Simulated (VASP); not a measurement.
# Mo (P1) in VASP: relaxation of cell and atoms with PBE

Aim: the relaxation of cell and atoms of Mo with PBE.

All numbers are computed with VASP 6.6.1; they aren't measurements. Logs are shortened: lines on timing, memory, paths and dates and some standing lists are left out, and cuts for length are marked.

## Step 1: The cell of the first run

The typed cell holds 6 atoms: a = 5.551 Å, b = 3.993 Å, c = 6.035 Å, α = 96.44°, β = 103.92°, γ = 67.98°.

The cell was generated, and may not be a known phase.

## Step 2: Relaxation of cell and atoms, PBE

INCAR

```
ALGO = Normal
EDIFF = 1E-7
EDIFFG = -0.04
ENCUT = 500
GGA = PE
GGA_COMPAT = F
IBRION = 2
ISIF = 3
ISMEAR = 0
KPAR = 8
LASPH = T
LCHARG = F
LREAL = F
LWAVE = F
NELM = 120
NELMIN = 4
NSW = 90
PREC = Accurate
SIGMA = 0.1
```

KPOINTS

```
k-points
0
Gamma
  4 6 4
```

POSCAR

```
Mo
1.0
    5.5514500377      0.0000000000      0.0000000000
    1.4972167928      3.7021884828      0.0000000000
   -1.4521607256     -0.1429384917      5.8554337829
Mo
6
Direct
    0.6469499388      0.0954433190      0.4703546890
    0.2705051543      0.8453076457      0.8892821635
    0.7958266517      0.5814912765      0.4420454888
    0.1823136894      0.6505230354      0.5552293516
    0.1791950423      0.9367612652      0.2958189004
    0.2790885638      0.1501467819      0.6372498341
```

Potentials or basis: VASP PAW PBE potentials, release 64 (Mo_sv).

Run with:

```bash
cat potpaw_PBE.64/Mo_sv/POTCAR > POTCAR
mpirun -np 8 vasp_std > vasp.out
```

OUTCAR:

```text
EDIFF = 1E-7
   EDIFFG = -0.04
   ENCUT = 500
   GGA = PE
   IBRION = 2
   ISIF = 3
   ISMEAR = 0
   LASPH = T
   LREAL = F
   NELM = 120
   NELMIN = 4
   NSW = 90
   PREC = Accurate

 ion  position               nearest neighbor table
   1  0.647  0.095  0.470-   3 1.91   3 2.41   6 2.42   4 2.79   4 2.81   5 2.83   5 3.19   5 3.48

   2  0.271  0.845  0.889-   6 2.07   4 2.09   5 2.58   6 3.00
   3  0.796  0.581  0.442-   1 1.91   4 2.20   1 2.41   6 2.65   5 2.87   5 3.11   5 3.28   6 3.30

   4  0.182  0.651  0.555-   6 1.95   5 2.03   2 2.09   3 2.20   6 2.23   1 2.79   1 2.81   5 3.10

   5  0.179  0.937  0.296-   4 2.03   6 2.17   2 2.58   1 2.83   3 2.87   4 3.10   3 3.11   1 3.19
                             3 3.28   1 3.48
   6  0.279  0.150  0.637-   4 1.95   2 2.07   5 2.17   4 2.23   1 2.42   3 2.65   2 3.00   3 3.30

  LATTYP: Found a triclinic cell.
 ALAT       =    14.0144584521
 B/A-ratio  =     0.4305917130
 C/A-ratio  =     0.7961074262
 COS(alpha) =     0.0007211994
 COS(beta)  =     0.5439018844
 COS(gamma) =     0.8297914867

  Lattice vectors:

 A1 = (  -0.3473049991,  -7.6902539490,  11.7108675658)
 A2 = (  -1.4521607256,  -0.1429384917,   5.8554337829)
 A3 = (   1.0597996593, -11.1065654484,   0.0000000000)

Analysis of symmetry for initial positions (statically):
=====================================================================
 Subroutine PRICEL returns:
 Original cell was already a primitive cell.

 Routine SETGRP: Setting up the symmetry group for a
 triclinic supercell.

 Subroutine GETGRP returns: Found  1 space group operations
 (whereof  1 operations were pure point group operations)
 out of a pool of  2 trial point group operations.

The static configuration has the point symmetry C_1 .

Analysis of symmetry for dynamics (positions and initial velocities):
=====================================================================
 Subroutine PRICEL returns:
 Original cell was already a primitive cell.

 Routine SETGRP: Setting up the symmetry group for a
 triclinic supercell.

 Subroutine GETGRP returns: Found  1 space group operations
 (whereof  1 operations were pure point group operations)
 out of a pool of  2 trial point group operations.

The dynamic configuration has the point symmetry C_1 .

 Subroutine INISYM returns: Found  1 space group operations
 (whereof  1 operations are pure point group operations),
 and found     1 'primitive' translations

[... 96 lines left out ...]
   ISPIN  =      1    spin polarized calculation?
   LNONCOLLINEAR =      F non collinear calculations
   LSORBIT =      F    spin-orbit coupling
   LASPH  =      T    aspherical Exc in radial PAW
   ENCUT  =  500.0 eV  36.75 Ry    6.06 a.u.  10.12  7.28 11.00*2*pi/ulx,y,z
   NELM   =    120;   NELMIN=  4; NELMDL= -5     # of ELM steps
   EDIFF  = 0.1E-06   stopping-criterion for ELM
   LREAL  =      F    real-space projection
   EDIFFG = -.4E-01   stopping-criterion for IOM
   NSW    =     90    number of steps for IOM
   IBRION =      2    ionic relax: 0-MD 1-quasi-New 2-CG
   NFREE  =      1    steps in history (QN), initial steepest desc. (CG)
   ISIF   =      3    stress and relaxation
   ISYM   =      2    0-nonsym 1-usesym 2-fastsym
   POTIM  = 0.5000    time-step for ionic-motion
   TEBEG  =    0.0;   TEEND  =   0.0 temperature during run
   PSTRESS=    0.0 pullay stress
   NELECT =      84.0000    total number of electrons
   NUPDOWN=      -1.0000    fix difference up-down
   EMIN   =  10.00;   EMAX   =-10.00  energy-range for DOS
   EFERMI =   0.00;   METHOD = LEGACY
   ISMEAR =     0;   SIGMA  =   0.10  broadening in eV -4-tet -1-fermi 0-gaus
   EFERMI_NEDOS =   21; number of points for ismear=-14 and -15
   IALGO  =     38    algorithm
   IMIX   =      4    mixing-type and parameters
     AMIX     =   0.40;   BMIX     =  1.00
     AMIX_MAG =   1.60;   BMIX_MAG =  1.00
  volume/ion in A,a.u.               =      20.06       135.35
  Fermi-wavevector in a.u.,A,eV,Ry     =   1.452200  2.744261 28.693140  2.108886
  Thomas-Fermi vector in A             =   2.569610
   LORBIT       =      0    0 simple, 1 ext, 2 COOP (PROOUT), +10 PAW based schemes
   GGA     = PE    functional components
   LHFCALC =     F    Hartree Fock is set to
   AEXX    =    0.0000 exact exchange contribution
   IVDW    =     0    specifies the selected vdW correction
   LEPSILON=     F    determine dielectric tensor
   LRPA    =     F    only Hartree local field effects (RPA)
 conjugate gradient relaxation of ions
 non-spin polarized calculation
 Gauss-broadening in eV      SIGMA  =   0.10
  energy-cutoff  :      500.00
  volume of cell :      120.34
 maximum number of plane-waves:      3080
   NGX = 21   NGY = 15   NGZ = 21

--------------------------------------- Ionic step        1  -------------------------------------------

 number of electron      84.0000000 magnetization

 Free energy of the ion-electron system (eV)
  ---------------------------------------------------
  ext. energy  EPLUGINS =         0.00000000
  ---------------------------------------------------
  free energy    TOTEN  =       -40.91535644 eV

  energy without entropy =      -40.88114725  energy(sigma->0) =      -40.89825185

------------------------ aborting loop because EDIFF is reached ----------------------------------------

  FORCE on cell =-STRESS in cart. coord.  units (eV):
  Direction    XX          YY          ZZ          XY          YZ          ZX
  --------------------------------------------------------------------------------------
  -------------------------------------------------------------------------------------
  Total       40.7698032     85.0566901     47.2374679     22.6756825     -7.2797307     -4.9687210
  in kB      542.7816570   1132.3873937    628.8877815    301.8887402    -96.9174236    -66.1501990
  external PRESSURE =     768.0189441 kB  Pullay stress =       0.0000000 kB
[... 3945 lines left out ...]
     49      12.0165      0.00000
     50      12.3666      0.00000

 [... further k-points ...]

[... ionic steps 4 to 61 ...]

--------------------------------------- Ionic step       62  -------------------------------------------

 number of electron      84.0000007 magnetization

------------------------ aborting loop because EDIFF is reached ----------------------------------------
[... 75 lines left out ...]
--------------------------------------- Ionic step       64  -------------------------------------------

 number of electron      84.0000007 magnetization

 Free energy of the ion-electron system (eV)
  ---------------------------------------------------
  ext. energy  EPLUGINS =         0.00000000
  ---------------------------------------------------
  free energy    TOTEN  =       -64.21373483 eV

  energy without entropy =      -64.19434725  energy(sigma->0) =      -64.20404104

 E-fermi :  11.8929     XC(G=0): -13.2100

 val. band max:       11.8543786160   @ k =   0.5000   0.3333  -0.0000
 cond. band min:      11.8946830637   @ k =  -0.2500   0.1667   0.2500
 fundamental gap:      0.0403044477
 Fermi energy:        11.8928998661
[... 1277 lines left out ...]
  FORCE on cell =-STRESS in cart. coord.  units (eV):
  Direction    XX          YY          ZZ          XY          YZ          ZX
  --------------------------------------------------------------------------------------
  --------------------------------------
```

OSZICAR:

```text
N       E                     dE             d eps       ncg     rms          rms(c)
DAV:   1     0.114637462267E+04    0.11464E+04   -0.53731E+04  5488   0.168E+03
DAV:   2    -0.826140043873E+00   -0.11472E+04   -0.11226E+04  5704   0.550E+02
DAV:   3    -0.444618050399E+02   -0.43636E+02   -0.42516E+02  6784   0.101E+02
[... 655 lines left out ...]
DAV:  10    -0.619194404340E+02    0.11679E-06   -0.86850E-07  5262   0.678E-03    0.131E-03
DAV:  11    -0.619194404292E+02    0.48240E-08   -0.10877E-07  2958   0.259E-03
  39 F= -.61919440E+02 E0= -.61904510E+02  d E =-.209923E+00
       N       E                     dE             d eps       ncg     rms          rms(c)
DAV:   1    -0.618604349441E+02    0.59005E-01   -0.22858E+02  5200   0.105E+02    0.652E+00
DAV:   2    -0.620658347247E+02   -0.20540E+00   -0.10427E+01  6026   0.202E+01    0.320E+00
DAV:   3
```

CONTCAR:

```text
Mo
   1.00000000000000
     5.3588122795443685    0.8740627802165172   -0.2277449501240235
     1.9350079342622171    4.8250759037250672   -0.1104301624900387
    -2.5107414666014161   -0.4159255087504582    4.0970992912765389
  Mo
     6
Direct
     0.6839270457814145    0.1259675361315638    0.4647714482057017
     0.4343036836437975    0.6260693843479276    0.9651949238056204
     0.7675347329788734    0.6260127909033950    0.6316815228556721
     0.1008761120592385    0.6273488512245632    0.2984450364853368
     0.0170557366583787    0.1276406600161555    0.1317781601978604
     0.3501817291782912    0.1266341010763873    0.7981093358497977

  0.00000000E+00  0.00000000E+00  0.00000000E+00
  0.00000000E+00  0.00000000E+00  0.00000000E+00
  0.00000000E+00  0.00000000E+00  0.00000000E+00
  0.00000000E+00  0.00000000E+00  0.00000000E+00
  0.00000000E+00  0.00000000E+00  0.00000000E+00
  0.00000000E+00  0.00000000E+00  0.00000000E+00
```

Run time: 38 min. Hardware: 8 MPI ranks of Intel Xeon Platinum 8375C at 2.90GHz (Ice Lake), shared host; peak memory 0.41 GiB.

What came out:

```yaml
Free_energy: -64.2137 eV
Relaxed_volume: 16.07 Å³/atom
Relaxed_cell: a = 5.434 Å, b = 5.200 Å, c = 4.823 Å, α = 106.96°, β = 124.25°, γ = 58.86°
Space_group_after_relaxing_to_0.1_Å: Fddd (No. 70)
Pressure_after_relaxing: 0.0 GPa
Largest_force_after_relaxing: 0.036 eV/Å
Band_gap_on_the_k_mesh: zero (bands 42 and 43 overlap by 1.21 eV)
```

Forces in eV/Å, atoms in the order of the input:
```
Mo   0.002  0.019  0.018
Mo   0.001  0.032 -0.016
Mo   0.001  0.018 -0.010
Mo  -0.016 -0.020 -0.011
Mo  -0.005 -0.034  0.002
Mo   0.017 -0.016  0.018
```

Stress tensor (GPa, compression positive):
```
 0.30  0.13 -0.01
 0.13 -0.05  0.08
-0.01  0.08 -0.30
```

Final structure:
```
Mo
1.0
     5.35881    0.87406   -0.22774
     1.93501    4.82508   -0.11043
    -2.51074   -0.41593    4.09710
Mo
6
Direct
  0.68393 0.12597 0.46477
  0.43430 0.62607 0.96519
  0.76753 0.62601 0.63168
  0.10088 0.62735 0.29845
  0.01706 0.12764 0.13178
  0.35018 0.12663 0.79811
```

Levels at points of the mesh, in eV from the Fermi level:
```
           k point  band 40  band 41  band 42  band 43  band 44  band 45
(0.00, 0.00, 0.00)    -0.81    -0.81     0.58     0.73     0.73     0.92
(0.50, 0.00, 0.00)    -1.63    -0.79     0.42     0.80     0.81     1.63
(0.00, 0.50, 0.00)    -0.60    -0.59    -0.59     0.32     0.33     1.51
(0.50, 0.50, 0.00)    -1.64    -0.85     0.45     0.76     0.76     1.65
(0.00, 0.00, 0.50)    -0.90     0.01     0.01     0.93     0.93     1.24
(0.50, 0.00, 0.50)    -1.63    -0.78     0.41     0.79     0.80     1.63
(0.00, 0.50, 0.50)    -1.12    -1.12    -1.11     1.15     1.16     1.17
(0.50, 0.50, 0.50)    -1.64    -0.84     0.45     0.76     0.77     1.65
```

Caveat: the volume moved by over 15 % at a fixed basis, so the end points are rough.

The gap in the log of VASP goes by the Fermi energy; the results here count the filled bands.